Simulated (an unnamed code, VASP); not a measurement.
## Two plane-wave programs on LiH4IO2

```
CELL_PARAMETERS angstrom
5.45400 0.00000 0.00000
2.67118 6.29903 0.00000
1.12398 3.08930 6.14604
ATOMIC_POSITIONS crystal
Li 0.29613 0.40739 0.48405
Li 0.70387 0.59261 0.51595
H 0.94261 0.74481 0.15545
H 0.05739 0.25519 0.84455
H 0.02024 0.84972 0.28272
H 0.97976 0.15028 0.71728
H 0.58981 0.60367 0.15791
H 0.41019 0.39633 0.84209
H 0.77281 0.34697 0.30093
H 0.22719 0.65303 0.69907
I 0.24861 0.13202 0.21996
I 0.75139 0.86798 0.78004
O 0.98696 0.70906 0.30323
O 0.01304 0.29094 0.69677
O 0.61336 0.47714 0.30879
O 0.38664 0.52286 0.69121
```

Alike in both runs: task electric field gradients; functional PBE; k mesh 5 × 4 × 4; occupations fermi-dirac, width 0.02 eV; non-collinear spin, spin-orbit coupling.

```csv
,VASP,unnamed code
version,VASP 6.6.1,unnamed code
potentials or method,"VASP PAW PBE potentials, release 64 (Li_sv, H, I, O)",plane-wave PAW
plane-wave cutoff (eV),650,420
valence electrons in the cell,52,72
```

|  | VASP | unnamed code | unnamed code less VASP |
| --- | --- | --- | --- |
| pressure (GPa) | 0.5 | 0.5 | +0.08 |
| traceless stress, the component that is largest in VASP (GPa) | 0.39 | 0.31 | -0.076 |
| rms of the force components (eV/Å) | 0.043 | 0.007 | -0.0357 |
| size of Vzz on the site where it differs most (V/Å²) | 137.7 | 139.1 | +1.38 |

Atom by atom the forces differ by 0.039 eV/Å (rms over components). VASP's potentials hold 52 valence electrons a cell and the unnamed code's 72, so a difference there can come from the potentials and not from the codes.

How long it took:

|  | VASP | unnamed code |
| --- | --- | --- |
| wall time | not given | 6.5 min |
| run on | 4 cores (one MPI rank each) | 1 thread |
| processor | Intel Xeon Platinum 8488C (Sapphire Rapids) | Arm Neoverse V1 |
| launch command | `mpirun -np 4 vasp_ncl > vasp.out` | `dft run input.yaml --threads 1 --pin off --max-ram 3072MiB --backend cpu --events-out ev --progress --plain --runs-dir out` |

Each run was timed once on a host shared with other jobs, which can slow it. A run may also have computed things that aren't shown. The unnamed code was a development build. These times show the scale of the cost.
